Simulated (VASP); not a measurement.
Write the native input for VASP 6.6.1 that does the following.

```
Task                   : single point
Functional             : PBEsol
Potentials or basis    : VASP PAW PBE potentials, release 64 (Se, W_sv)
Cutoff                 : 400 eV
k mesh                 : 12 × 12 × 1
Occupations            : gaussian, width 0.04 eV
Spin                   : no spin polarisation
Dipole correction      : yes
Further INCAR settings : ALGO = Normal; EDIFF = 1e-06; NBANDS = 20; NELMDL = -8
```

The structure of WSe2 lies in POSCAR:

```
WSe2
1.0
    3.2658176668      0.0000000000      0.0000000000
   -1.6329088334      2.8282810636      0.0000000000
    0.0000000000      0.0000000000     24.7600000000
Se W
2 1
Direct
    0.6666666667      0.3333333333      0.3021156429
    0.6666666667      0.3333333333      0.4375364362
    0.3333333333      0.6666666667      0.3698342217
```

The input as run:

INCAR

```
SYSTEM = WSe2
PREC = Accurate
ENCUT = 400
EDIFF = 1E-6
ISMEAR = 0
SIGMA = 0.04
LREAL = .False.
LASPH = .True.
NELM = 120
ALGO = Normal
ISIF = 2
LWAVE = .False.
LCHARG = .True.
LDIPOL = .True.
IDIPOL = 3
DIPOL = 0.5 0.5 0.370
GGA = PS
LELF = .True.
LVHAR = .True.
LVACPOTAV = .True.
NBANDS = 20
GGA_COMPAT = .False.
NELMDL = -8
```

KPOINTS

```
regular mesh
0
Gamma
  12 12 1
  0 0 0
```

Potentials or basis: VASP PAW PBE potentials, release 64 (Se, W_sv).

Command:

```bash
$ cat potpaw_PBE.64/Se/POTCAR potpaw_PBE.64/W_sv/POTCAR > POTCAR
$ mpirun -np 1 vasp_std > vasp.out
```

It gave:

```
Largest force          : 0.027 eV/Å
Band gap on the k mesh : 1.67 eV (least direct gap 1.71 eV)
```

Caveat: the PAW data sets were made with another functional, which shifts forces and pressure a little; spin-orbit coupling is left out, which moves the levels of the heavy elements.

Wall time 110 s on 1 thread of Intel Xeon 8481C, with other jobs on the host, peak memory 0.3 GiB.
